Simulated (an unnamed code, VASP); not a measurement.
# MgGe5N: VASP beside the unnamed code

```xyz
7
Lattice="3.8511 0.0000 0.0000 -1.9255 3.3351 0.0000 0.0000 0.0000 10.0815" Properties=species:S:1:pos:R:3 pbc="T T T"
Mg   -1.9255    3.3351    0.0000
Ge    0.0000    2.2234    8.0113
Ge    0.0000    2.2234    2.0702
Ge    1.9255    1.1117    3.3068
Ge    1.9255    1.1117    6.7747
Ge   -1.9255    3.3351    5.0407
N     0.0000    2.2234    0.0000
```

Alike in both runs: task single point; functional PBE; k mesh 6 × 6 × 2; occupations gaussian, width 0.2 eV; no spin polarisation.

|  | VASP | unnamed code |
| --- | --- | --- |
| version | VASP 6.6.1 | unnamed code |
| potentials or method | VASP PAW PBE potentials, release 64 (Mg, Ge_d, N) | scalar-relativistic, plane waves, PAW |
| plane-wave cutoff (eV) | 520 | 420 |
| valence electrons in the cell | 77 | 85 |

The unnamed code gave:

```
gap on the k mesh at the Fermi level (eV)                     : none
pressure (GPa)                                                : 0.2
traceless stress, the component that is largest in VASP (GPa) : -0.06
rms of the force components (eV/Å)                            : 0.020
```

Estimate VASP's values.

gap on the k mesh at the Fermi level (eV): none; pressure (GPa): 0.1; traceless stress, the component that is largest in VASP (GPa): 0.01; rms of the force components (eV/Å): 0.020.

Atom by atom the forces differ by 0.000 eV/Å (rms over components). A gap of «none» marks a metal or a gap that the smearing closes. VASP's potentials hold 77 valence electrons a cell and the unnamed code's 85, so a difference there can come from the potentials and not from the codes.

Cost of the runs:

|  | VASP | unnamed code |
| --- | --- | --- |
| wall time | not given | 8.9 s |
| run on | 1 core | 1 thread |
| processor | Intel Xeon 8259CL | Arm Neoverse V1 |
| launch command | `mpirun -np 1 vasp_std > vasp.out` | `dft run input.yaml --threads 1 --pin off --max-ram 2560MiB --backend cpu --events-out ev --progress --plain --runs-dir out` |

Each run was timed once on a host shared with other jobs, which can slow it. A time includes anything else that the run computed. The unnamed code was a development build. These times show the scale of the cost.
